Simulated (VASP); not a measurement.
Here is a VASP 6.6.1 calculation.

INCAR

```
  PREC = Accurate
  ENCUT = 400
  EDIFF = 1E-6
  ISMEAR = 0
  SIGMA = 0.05
  LREAL = False
  LASPH = True
  NELM = 120
  ALGO = Normal
  ISIF = 2
  LWAVE = False
  LCHARG = False
  LDIPOL = True
  IDIPOL = 3
  DIPOL = 0.5 0.5 0.380
  GGA = PE
  IVDW = 12
  NBANDS = 26
  GGA_COMPAT = False
  NELMDL = -8
```

The input KPOINTS:

```
Automatic mesh
0
Gamma
  9 9 1
```

POSCAR

```
InP
1.0
    4.2024829624      0.0000000000      0.0000000000
   -2.1012414812      3.6394570044      0.0000000000
    0.0000000000      0.0000000000     18.5080511422
In P
2 2
Direct
    0.3333333333      0.6666666667      0.2703702044
    0.6666666667      1.3333333333      0.5169669712
    0.6666666667      0.3333333333      0.2431374306
    1.0000000000      1.0000000000      0.4897341974
```

Potentials or basis: VASP PAW PBE potentials, release 64 (In_d, P).

Launch:

```sh
$ cat potpaw_PBE.64/In_d/POTCAR potpaw_PBE.64/P/POTCAR > POTCAR
$ mpirun -np 1 vasp_std > vasp.out
```

(1) What does it give for the band gap on the k mesh?

(2) Estimate the dispersion energy per atom.

(3) Predict the largest force.

Results:

(1) 0.36 eV, indirect (least direct gap 0.49 eV).

(2) -0.170 eV.

(3) 0.098 eV/Å.

Caveat: spin-orbit coupling is left out, which moves the levels of the heavy elements.

Run time: the PBE+D3(BJ) single point behind this (4 atoms in its input) took 2.4 min of wall time on one MPI rank of Intel Xeon 6975P-C. The host was shared with other jobs, which can slow a run.
